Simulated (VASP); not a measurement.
## Ni: single point with PBE

Crystal: Ni.

```
CELL_PARAMETERS angstrom
-1.38372 1.38372 1.38372
1.38372 -1.38372 1.38372
1.38372 1.38372 -1.38372
ATOMIC_POSITIONS crystal
Ni 0.00000 0.00000 0.00000
```

This isn't the form of Ni at room conditions, which is fcc.

| Property | Result |
| --- | --- |
| Program | VASP 6.6.1 |
| Task | single point |
| Functional | PBE |
| Potentials or basis | VASP PAW PBE potentials, release 64 (Ni_sv_GW) |
| Cutoff | 690 eV |
| k mesh | 10 × 10 × 10 |
| Occupations | gaussian, width 0.1 eV |
| Spin | collinear spin, ferromagnetic start |
| Starting moments | [2.0] μB |

```json
{
 "Pressure": "6.5 GPa",
 "Net moment": "0.50 μB per cell",
 "Site moments": "Ni +0.53 μB",
 "Valence electrons inside the program's atomic spheres": "Ni 16.38"
}
```

Levels at points of the mesh, in eV from the Fermi level:
Spin up:
```tsv
k point	band 5	band 6	band 7	band 8	band 9	band 10	band 11	band 12	band 13	band 14
(0.00, 0.00, 0.00)	-9.17	-2.34	-2.34	-2.34	-0.84	-0.84	26.47	26.47	26.47	31.48
(0.50, 0.00, 0.00)	-4.78	-3.30	-0.93	-0.68	0.02	0.16	6.66	19.20	20.35	23.90
(0.50, 0.50, 0.50)	-4.33	-4.33	-0.21	-0.21	-0.21	9.87	9.87	9.87	15.84	15.84
```
Spin down:
```csv
k point,band 7,band 8,band 9,band 10,band 11,band 12
"(0.00, 0.00, 0.00)",-1.70,-1.70,-0.42,-0.42,26.38,26.38
"(0.50, 0.00, 0.00)",-0.43,-0.25,0.13,0.75,6.99,19.14
"(0.50, 0.50, 0.50)",0.51,0.51,0.51,9.89,9.89,9.89
```

Run time: 38 s on 1 thread of Intel(R) Xeon(R) Platinum 8259CL CPU @ 2.50GHz (Skylake/Cascade Lake) (shared host), peak memory 0.17 GiB.

Caveat: the cell stands under pressure.
